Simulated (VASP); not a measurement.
# SrMn2As2 (P-3m1) in VASP: a series of runs

Runs on SrMn2As2. Level: LDA. Tasks: single point.

All numbers are computed with VASP 6.6.1; they aren't measurements. Logs are shortened: lines on timing, memory, paths and dates and some standing lists are left out, and cuts for length are marked.

## Step 1: The cell of the first run

It takes space group P-3m1 (No. 164, trigonal). The conventional cell has a = 3.935 Å, b = 3.935 Å, c = 7.036 Å, α = 90.00°, β = 90.00°, γ = 120.00°. Within 4.0 Å of Sr (site symmetry -3m) lie 6 As at 3.01 Å and 6 Mn at 3.58 Å and 6 Sr at 3.94 Å. Mn (site symmetry 3m) has 4 As at 2.29 to 2.41 Å and 3 Mn at 2.72 Å within 3.0 Å. Within 3.1 Å of As (site symmetry 3m) lie 4 Mn at 2.29 to 2.41 Å and 3 Sr at 3.01 Å.

## Step 2: Single point, LDA, collinear spin, antiferromagnetic start (18.87 Å³/atom)

File INCAR:

```
SYSTEM = SrMn2As2
PREC = Accurate ; ENCUT = 520
EDIFF = 1E-6 ; ISMEAR = 0
SIGMA = 0.05 ; LREAL = .False.
LASPH = .True. ; NELM = 150
ALGO = Fast ; ISIF = 2
LWAVE = .False. ; LCHARG = .False.
ISPIN = 2 ; MAGMOM = 0 2.91 -2.91 0 0
LORBIT = 11 ; LMAXMIX = 4
NBANDS = 35
```

File KPOINTS:

```
Automatic mesh
0
Gamma
  12 12 6
  0 0 0
```

File POSCAR:

```
SrMn2As2
1.0
    3.9351791537      0.0000000000      0.0000000000
   -1.9675895768      3.4079651155      0.0000000000
    0.0000000000      0.0000000000      7.0359378686
Sr Mn As
1 2 2
Direct
    0.0000000000      0.0000000000      0.0000051224
    0.6666666667      0.3333333333      0.3936730241
    0.3333333333      0.6666666667      0.6063243384
    0.6666666667      0.3333333333      0.7195870298
    0.3333333333      0.6666666667      0.2804104852
```

Potentials or basis: VASP PAW LDA potentials, release 64 (Sr_sv, Mn_pv, As).

The run is started by

```console
cat potpaw_LDA.64/Sr_sv/POTCAR potpaw_LDA.64/Mn_pv/POTCAR potpaw_LDA.64/As/POTCAR > POTCAR
mpirun -np 1 vasp_std > vasp.out
```

OUTCAR:

```text
SYSTEM = SrMn2As2
   PREC = Accurate
   ENCUT = 520
   EDIFF = 1E-6
   ISMEAR = 0
   LREAL = .False.
   LASPH = .True.
   NELM = 150
   ISIF = 2
   ISPIN = 2
   LORBIT = 11

 ion  position               nearest neighbor table
   1  0.000  0.000  0.000-   5 3.01   5 3.01   5 3.01   4 3.01   4 3.01   4 3.01   2 3.58   2 3.58
                             2 3.58   3 3.58   3 3.58   3 3.58
   2  0.667  0.333  0.394-   4 2.29   5 2.41   5 2.41   5 2.41   3 2.72   3 2.72   3 2.72   1 3.58
                             1 3.58   1 3.58
   3  0.333  0.667  0.606-   5 2.29   4 2.41   4 2.41   4 2.41   2 2.72   2 2.72   2 2.72   1 3.58
                             1 3.58   1 3.58
   4  0.667  0.333  0.720-   2 2.29   3 2.41   3 2.41   3 2.41   1 3.01   1 3.01   1 3.01
   5  0.333  0.667  0.280-   3 2.29   2 2.41   2 2.41   2 2.41   1 3.01   1 3.01   1 3.01

  LATTYP: Found a hexagonal cell.
 ALAT       =     3.9351791537
 C/A-ratio  =     1.7879587164

  Lattice vectors:

 A1 = (   3.9351791537,   0.0000000000,   0.0000000000)
 A2 = (  -1.9675895768,   3.4079651155,   0.0000000000)
 A3 = (   0.0000000000,   0.0000000000,   7.0359378686)

Analysis of symmetry for initial positions (statically):
=====================================================================
 Subroutine PRICEL returns:
 Original cell was already a primitive cell.

 Routine SETGRP: Setting up the symmetry group for a
 hexagonal supercell.

 Subroutine GETGRP returns: Found  6 space group operations
 (whereof  6 operations were pure point group operations)
 out of a pool of 24 trial point group operations.

The static configuration has the point symmetry C_3v.

Analysis of symmetry for dynamics (positions and initial velocities):
=====================================================================
 Subroutine PRICEL returns:
 Original cell was already a primitive cell.

 Routine SETGRP: Setting up the symmetry group for a
 hexagonal supercell.

 Subroutine GETGRP returns: Found  6 space group operations
 (whereof  6 operations were pure point group operations)
 out of a pool of 24 trial point group operations.

The dynamic configuration has the point symmetry C_3v.

Analysis of structural, dynamic, and magnetic symmetry:
=====================================================================
 Subroutine PRICEL returns:
 Original cell was already a primitive cell.

 Routine SETGRP: Setting up the symmetry group for a
 hexagonal supercell.

 Subroutine GETGRP returns: Found  6 space group operations
 (whereof  6 operations were pure point group operations)
 out of a pool of 24 trial point group operations.

The overall configuration has the point symmetry C_3v.

 Subroutine INISYM returns: Found  6 space group operations
 (whereof  6 operations are pure point group operations),
 and found     1 'primitive' translations

----------------------------------------------------------------------------------------

                                     Primitive cell

  volume of cell :      94.3586

  direct lattice vectors                    reciprocal lattice vectors
     3.935179154  0.000000000  0.000000000     0.254118037  0.146715117  0.000000000
    -1.967589577  3.407965116  0.000000000     0.000000000  0.293430234  0.000000000
     0.000000000  0.000000000  7.035937869     0.000000000  0.000000000  0.142127463

  length of vectors
     3.935179154  3.935179154  7.035937869     0.293430234  0.293430234  0.142127463

  position of ions in fractional coordinates (direct lattice)
     0.000000000  0.000000000  0.000005122
     0.666666667  0.333333333  0.393673024
     0.333333333  0.666666667  0.606324338
     0.666666667  0.333333333  0.719587030
     0.333333333  0.666666667  0.280410485

  ion indices of the primitive-cell ions
   primitive index   ion index
                 1           1
                 2           2
                 3           3
                 4           4
                 5           5

----------------------------------------------------------------------------------------

 KPOINTS: Automatic mesh

Automatic generation of k-mesh.
 Grid dimensions read from file:
 generate k-points for:   12   12    6

 Generating k-lattice:

  Cartesian coordinates                     Fractional coordinates (reciprocal lattice)
     0.021176503  0.012226260  0.000000000     0.083333333  0.000000000  0.000000000
     0.000000000  0.024452519  0.000000000     0.000000000  0.083333333  0.000000000
     0.000000000  0.000000000  0.023687911     0.000000000  0.000000000  0.166666667

  Length of vectors
     0.024452519  0.024452519  0.023687911

  Shift w.r.t. Gamma in fractional coordinates (k-lattice)
     0.000000000  0.000000000  0.000000000

 Subroutine IBZKPT returns following result:
 ===========================================

 Found    100 irreducible k-points:

 Following reciprocal coordinates:
            Coordinates               Weight
  0.000000  0.000000  0.000000      1.000000
  0.083333  0.000000  0.000000      6.000000
  0.166667  0.000000  0.000000      6.000000
  0.250000  0.000000  0.000000      6.000000
  0.333333  0.000000  0.000000      6.000000
  0.416667 -0.000000  0.000000      6.000000
[... 16 lines left out ...]
  0.166667  0.000000  0.166667      6.000000
  0.000000  0.166667  0.166667      6.000000
 [... further k-points ...]
   k-points           NKPTS =    100   k-points in BZ     NKDIM =    100   number of bands    NBANDS=     35
   number of dos      NEDOS =    301   number of ions     NIONS =      5
   total plane-waves  NPLWV =  48600
   dimension x,y,z NGX =    30 NGY =   30 NGZ =   54
   dimension x,y,z NGXF=    60 NGYF=   60 NGZF=  108
   ions per type =               1   2   2
   NGX,Y,Z   is equivalent  to a cutoff of  12.67, 12.67, 12.76 a.u.
   NGXF,Y,Z  is equivalent  to a cutoff of  25.35, 25.35, 25.52 a.u.
 SYSTEM =  SrMn2As2
   PREC   = accura    normal or accurate (medium, high low for compatibility)
   ISTART =      0    job   : 0-new  1-cont  2-samecut
   ICHARG =      2    charge: 1-file 2-atom 10-const
   ISPIN  =      2    spin polarized calculation?
   LNONCOLLINEAR =      F non collinear calculations
   LSORBIT =      F    spin-orbit coupling
   LASPH  =      T    aspherical Exc in radial PAW
   ENCUT  =  520.0 eV  38.22 Ry    6.18 a.u.   7.32  7.32 13.08*2*pi/ulx,y,z
   NELM   =    150;   NELMIN=  2; NELMDL= -5     # of ELM steps
   EDIFF  = 0.1E-05   stopping-criterion for ELM
   LREAL  =      F    real-space projection
   EDIFFG = 0.1E-04   stopping-criterion for IOM
   NSW    =      0    number of steps for IOM
   IBRION =     -1    ionic relax: 0-MD 1-quasi-New 2-CG
   NFREE  =      0    steps in history (QN), initial steepest desc. (CG)
   ISIF   =      2    stress and relaxation
   ISYM   =      2    0-nonsym 1-usesym 2-fastsym
   POTIM  = 0.5000    time-step for ionic-motion
   TEBEG  =    0.0;   TEEND  =   0.0 temperature during run
   PSTRESS=    0.0 pullay stress
   NELECT =      46.0000    total number of electrons
   NUPDOWN=      -1.0000    fix difference up-down
   EMIN   =  10.00;   EMAX   =-10.00  energy-range for DOS
   EFERMI =   0.00;   METHOD = LEGACY
   ISMEAR =     0;   SIGMA  =   0.05  broadening in eV -4-tet -1-fermi 0-gaus
   EFERMI_NEDOS =   21; number of points for ismear=-14 and -15
   IALGO  =     68    algorithm
   IMIX   =      4    mixing-type and parameters
     AMIX     =   0.40;   BMIX     =  1.00
     AMIX_MAG =   1.60;   BMIX_MAG =  1.00
  volume/ion in A,a.u.               =      18.87       127.35
  Fermi-wavevector in a.u.,A,eV,Ry     =   1.288448  2.434814 22.587008  1.660098
  Thomas-Fermi vector in A             =   2.420401
   LORBIT       =     11    0 simple, 1 ext, 2 COOP (PROOUT), +10 PAW based schemes
   GGA     = CA    functional components
   LHFCALC =     F    Hartree Fock is set to
   AEXX    =    0.0000 exact exchange contribution
   IVDW    =     0    specifies the selected vdW correction
   LEPSILON=     F    determine dielectric tensor
   LRPA    =     F    only Hartree local field effects (RPA)
 spin polarized calculation
 RMM-DIIS sequential band-by-band and
 Gauss-broadening in eV      SIGMA  =   0.05
  energy-cutoff  :      520.00
  volume of cell :       94.36
 maximum number of plane-waves:      2577
 NGX is ok and might be reduce to    30

 number of electron      45.9999994 magnetization       0.0002438

 number of electron      45.9999994 magnetization      -0.0000658

 Free energy of the ion-electron system (eV)
  ---------------------------------------------------
  ext. energy  EPLUGINS =         0.00000000
  ---------------------------------------------------
  free energy    TOTEN  =       -34.92643544 eV

  energy without entropy =      -34.92131713  energy(sigma->0) =      -34.92387628

 E-fermi :   5.7633     XC(G=0): -10.9528

 val. band max:        5.7615463263   @ k =   0.1667   0.0000   0.3333
 cond. band min:       5.7710325996   @ k =   0.0833   0.0833   0.3333
 fundamental gap:      0.0094862733
 Fermi energy:         5.7633161605

 spin component 1

 k-point     1 :       0.0000    0.0000    0.0000
  band No.  band energies     occupation
      1     -43.0441      1.00000
      2     -43.0441      1.00000
      3     -42.7125      1.00000
      4     -40.4784      1.00000
      5     -40.4784      1.00000
      6     -40.4557      1.00000
[... 27 lines left out ...]
     34      10.5754      0.00000
     35      10.6043      0.00000

 k-point     2 :       0.0833    0.0000    0.0000
  band No.  band energies     occupation
      1     -43.0444      1.00000
      2     -43.0442      1.00000
      3     -42.7126      1.00000
      4     -40.4787      1.00000
      5     -40.4785      1.00000
      6     -40.4556      1.00000
[... 27 lines left out ...]
     34      10.5369      0.00000
     35      11.1373      0.00000
[... 796 lines left out ...]
     34      11.4700      0.00000
     35      11.5991      0.00000

 k-point    24 :       0.0000    0.1667    0.1667
  band No.  band energies     occupation
      1     -43.0453      1.00000
      2     -43.0444      1.00000
      3     -42.7126      1.00000
      4     -40.4796      1.00000
      5     -40.4787      1.00000
      6     -40.4554      1.00000
[... 27 lines left out ...]
     34      11.2693      0.00000
     35      11.8399      0.00000

 [... further k-points ...]

 spin component 2

 k-point     1 :       0.0000    0.0000    0.0000
  band No.  band energies     occupation
      1     -43.0442      1.00000
      2     -43.0442      1.00000
      3     -42.7126      1.00000
      4     -40.4784      1.00000
      5     -40.4784      1.00000
      6     -40.4557      1.00000
[... 27 lines left out ...]
     34      10.5754      0.00000
     35      10.6043      0.00000

 k-point     2 :       0.0833    0.0000    0.0000
  band No.  band energies     occupation
      1     -43.0445      1.00000
      2     -43.0443      1.00000
      3     -42.7126      1.00000
      4     -40.4787      1.00000
      5     -40.4785      1.00000
      6     -40.4556      1.00000
[... 27 lines left out ...]
     34      10.5369      0.00000
     35      11.1373      0.00000
[... 796 lines left out ...]
     34      11.4701      0.00000
     35      11.5991      0.00000

 k-point    24 :       0.0000    0.1667    0.1667
  band No.  band energies     occupation
      1     -43.0453      1.00000
      2     -43.0445      1.00000
      3     -42.7126      1.00000
      4     -40.4795      1.00000
      5     -40.4786      1.00000
      6     -40.4554      1.00000
[... 27 lines left out ...]
     34      11.2680      0.00000
     35      11.8197      0.00000

 [... further k-points ...]

------------------------ aborting loop because EDIFF is reached ----------------------------------------

  FORCE on cell =-STRESS in cart. coord.  units (eV):
  Direction    XX          YY          ZZ          XY          YZ          ZX
  --------------------------------------------------------------------------------------
  -------------------------------------------------------------------------------------
  Total        1.3365735      1.3365735      1.3708961      0.0000000     -0.0000000      0.0000000
  in kB       22.6945600     22.6945600     23.2773469      0.0000000     -0.0000000      0.0000000
  external PRESSURE =      22.8888223 kB  Pullay stress =       0.0000000 kB

 VOLUME and BASIS-vectors are now :
 -----------------------------------------------------------------------------
  energy-cutoff  :      520.00
  volume of cell :       94.36
      direct lattice vectors                 reciprocal lattice vectors
     3.935179154  0.000000000  0.000000000     0.254118037  0.146715117  0.000000000
    -1.967589577  3.407965116  0.000000000     0.000000000  0.293430234  0.000000000
     0.000000000  0.000000000  7.035937869     0.000000000  0.000000000  0.142127463

 POSITION                                       TOTAL-FORCE (eV/Angst)
 -----------------------------------------------------------------------------------
      0.00000      0.00000      0.00004         0.000000     -0.000000     -0.000272
      1.96759      1.13599      2.76986         0.000000     -0.000000      0.069089
     -0.00000      2.27198      4.26606         0.000000     -0.000000     -0.069070
      1.96759      1.13599      5.06297        -0.000000      0.000000     -0.120769
     -0.00000      2.27198      1.97295         0.000000     -0.000000      0.121022
 -----------------------------------------------------------------------------------
    total drift:                                0.000000     -0.000000     -0.000088

  FREE ENERGIE OF THE ION-ELECTRON SYSTEM (eV)
  ---------------------------------------------------
  free  energy   TOTEN  =       -34.9264354432 eV

  energy  without entropy=      -34.9213171251  energy(sigma->0) =      -34.92387628

 total charge

# of ion       s       p       d       tot
------------------------------------------
    1        2.020   5.793   0.312   8.126
    2        0.319   6.302   5.169  11.790
    3        0.319   6.302   5.169  11.790
    4        1.211   1.685   0.060   2.956
    5        1.211   1.685   0.060   2.956
--------------------------------------------------
tot          5.080  21.767  10.770  37.618

 magnetization (x)

# of ion       s       p       d       tot
------------------------------------------
    1       -0.000   0.000  -0.000  -0.000
    2        0.027   0.037   2.492   2.556
    3       -0.027  -0.037  -2.492  -2.556
    4       -0.000   0.025  -0.009   0.016
    5        0.000  -0.025   0.009  -0.016
--------------------------------------------------
tot         -0.000   0.000  -0.000  -0.000
```

Wall time 24 min (1 thread of AMD EPYC (Zen 3), shared host); peak memory 0.54 GiB.

What came out:

* Free energy: -34.9264 eV
* Pressure: 2.3 GPa
* Largest force: 0.121 eV/Å
* Band gap on the k mesh: zero (filled and empty bands overlap)
* Net moment: 0.00 μB per cell
* Site moments: Sr -0.00; Mn +2.56, -2.56; As +0.02, -0.02 μB
* Valence electrons inside the program's atomic spheres: Sr 8.13; Mn 11.79; As 2.96

Forces on the atoms (eV/Å):
```
Sr   0.000  0.000  0.000
Mn   0.000  0.000  0.069
Mn   0.000  0.000 -0.069
As   0.000  0.000 -0.121
As   0.000  0.000  0.121
```

Caveat: the antiferromagnetic order is the one typed at the start, and another may lie lower.

(Continued in part 2 of 2.)
